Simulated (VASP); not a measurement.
MgS:

```
Mg S
1.0
     3.69795    0.00000    0.00000
    -1.84897    3.20252    0.00000
     0.00000    0.00000   21.13561
Mg S
7 7
Cartesian
  0.0000 0.0000 0.0000
  0.0000 2.1350 3.0194
  1.8490 1.0675 6.0387
  0.0000 0.0000 9.0581
  1.8490 1.0675 12.0775
  0.0000 0.0000 15.0969
  1.8490 1.0675 18.1162
  1.8490 1.0675 1.5097
  0.0000 0.0000 4.5291
  0.0000 2.1350 7.5484
  0.0000 2.1350 10.5678
  0.0000 2.1350 13.5872
  0.0000 2.1350 16.6066
  0.0000 2.1350 19.6259
```

* Program: VASP 6.6.1
* Task: relaxation of cell and atoms
* Functional: PBE
* Potentials or basis: VASP PAW PBE potentials, release 64 (Mg, S)
* Cutoff: 600 eV
* k mesh: 9 × 9 × 2
* Occupations: gaussian, width 0.02 eV
* Spin: no spin polarisation

At the start: pressure 2.5 GPa; volume 17.88 Å³/atom.

Question: How do energy, volume and symmetry change on relaxing?

Answer: Over 17 steps the energy falls by 47.5 meV/atom and the volume is 18.27 Å³/atom (+2.2 %); space group P-3m1 (No. 164, to 0.1 Å) before and after.

Step by step:
```tsv
step	energy change (eV)	largest force (eV/Å)	pressure (GPa)	volume (Å³)
1	0.0000	0.9455	2.49	250.30
2	-0.5312	0.2644	-1.08	260.16
3	-0.5311	0.2642	-1.08	260.15
4	-0.5651	0.2259	-0.02	255.95
5	-0.5684	0.2098	0.45	254.22
6	-0.5902	0.1725	0.39	254.39
7	-0.6361	0.1758	0.23	254.91
8	-0.6412	0.2906	0.00	255.92
9	-0.6531	0.1783	0.10	255.46
10	-0.6617	0.1320	-0.26	256.69
11	-0.6640	0.0588	-0.16	256.30
12	-0.6644	0.0274	0.24	254.91
13	-0.6649	0.0261	0.08	255.50
14	-0.6652	0.0154	-0.01	255.81
15	-0.6652	0.0131	-0.01	255.76
16	-0.6652	0.0123	0.00	255.75
17	-0.6652	0.0032	0.00	255.74
```

Final structure:
```
Mg S
1.0
     3.64866    0.00000    0.00000
    -1.82433    3.15984    0.00000
     0.00000    0.00000   22.18201
Mg S
7 7
Direct
  0.00000 0.00000 0.00611
  0.33333 0.66667 0.14286
  0.66667 0.33333 0.27960
  0.00000 0.00000 0.42155
  0.66667 0.33333 0.56905
  0.00000 0.00000 0.71666
  0.66667 0.33333 0.86417
  0.66667 0.33333 0.07448
  0.00000 0.00000 0.21124
  0.33333 0.66667 0.34825
  0.33333 0.66667 0.49524
  0.33333 0.66667 0.64286
  0.33333 0.66667 0.79048
  0.33333 0.66667 0.93746
```

The PBE cell relaxation behind this (14 atoms in its input) needed 31 min of wall time on one MPI rank of Intel Xeon 6975P-C (Granite Rapids). Command: `mpirun -np 1 vasp_std > vasp.out`. The host was shared with other jobs, which can slow a run.
